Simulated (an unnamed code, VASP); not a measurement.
ZrTi3C4 in VASP and in the unnamed code

```xyz
8
Lattice="3.1366 -4.4337 0.0000 3.1366 4.4337 0.0000 0.0000 0.0000 3.1431" Properties=species:S:1:pos:R:3 pbc="T T T"
Zr    3.1366    0.0000    0.0000
Ti    0.0000    0.0000    0.0000
Ti    1.5683    2.2169    1.5716
Ti    1.5683   -2.2169    1.5716
C     3.1366   -2.2663    0.0000
C     3.1366    2.2663    0.0000
C     4.7762    0.0000    1.5716
C     1.4970    0.0000    1.5716
```

Alike in both runs: functional PBE; k mesh 8 × 8 × 12; occupations gaussian, width 0.1 eV; no spin polarisation.

The unnamed code relaxed the structure, and its values are those at the end. VASP's run is a single point on that final structure, the one shown.

```csv
,VASP,unnamed code
version,VASP 6.6.1,unnamed code
potentials or method,"VASP PAW PBE potentials, release 64 (Zr_sv, Ti_sv, C)","scalar-relativistic, plane waves, PAW"
plane-wave cutoff (eV),520,420
valence electrons in the cell,64,64
```

The unnamed code gave:

| Item | Value |
| --- | --- |
| gap on the k mesh at the Fermi level (eV) | none |
| pressure (GPa) | 0.0 |

Problem. Which values does VASP return?

Solution. gap on the k mesh at the Fermi level (eV): none; pressure (GPa): 0.2.

A gap of «none» marks a metal or a gap that the smearing closes. The functional is the same, so the differences come from potentials, cutoffs and numerics.

Run times:

|  | VASP | unnamed code |
| --- | --- | --- |
| wall time | not given | 18 s |
| run on | 1 core | 4 threads |
| processor | Intel Xeon 8259CL | Intel Xeon Platinum 8259CL (Skylake/Cascade Lake) |
| launch command | `mpirun -np 1 vasp_std > vasp.out` | `dft run input.yaml --threads 4 --pin off --max-ram 8192MiB --backend cpu --events-out ev --progress --plain --runs-dir out` |

Each time is that of a single run on a host shared with other jobs, which can slow it. The unnamed code's time covers its whole relaxation, of 2 steps. The unnamed code was a development build.
